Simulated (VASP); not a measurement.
Ca:

```xyz
1
Lattice="0.0000 2.7942 2.7942 2.7942 0.0000 2.7942 2.7942 2.7942 0.0000" Properties=species:S:1:pos:R:3 pbc="T T T"
Ca    0.0000    0.0000    0.0000
```

```yaml
Program: VASP 6.6.1
Task: relaxation of cell and atoms
Functional: PBEsol
Potentials_or_basis: VASP PAW PBE potentials, release 64 (Ca_sv)
Cutoff: 500 eV
k_mesh: 13 × 13 × 13
Occupations: methfessel-paxton, width 0.05 eV
Spin: no spin polarisation
```

At the start: pressure -1.2 GPa; volume 43.63 Å³/atom.

Q: Where does the relaxation end?

A: Over 3 steps the energy falls by 11.6 meV/atom and the volume is 40.65 Å³/atom (-6.8 %); space group Fm-3m (No. 225, to 0.1 Å) before and after.

The path:
```
step  energy change (eV)  largest force (eV/Å)  pressure (GPa)  volume (Å³)
   1              0.0000                0.0000           -1.16        43.63
   2             -0.0101                0.0000           -0.45        41.66
   3             -0.0116                0.0000           -0.02        40.65
```

Final structure:
```
CELL_PARAMETERS angstrom
0.00000 2.72897 2.72897
2.72897 0.00000 2.72897
2.72897 2.72897 0.00000
ATOMIC_POSITIONS crystal
Ca 0.00000 0.00000 0.00000
```

Caveat: the PAW data sets were made with another functional, which shifts forces and pressure a little.

Timing: the PBEsol cell relaxation behind this needed 3.5 min on one MPI rank of Intel Xeon 8481C. Command: `mpirun -np 1 vasp_std > vasp.out`. The host was shared with other jobs, which can slow a run.
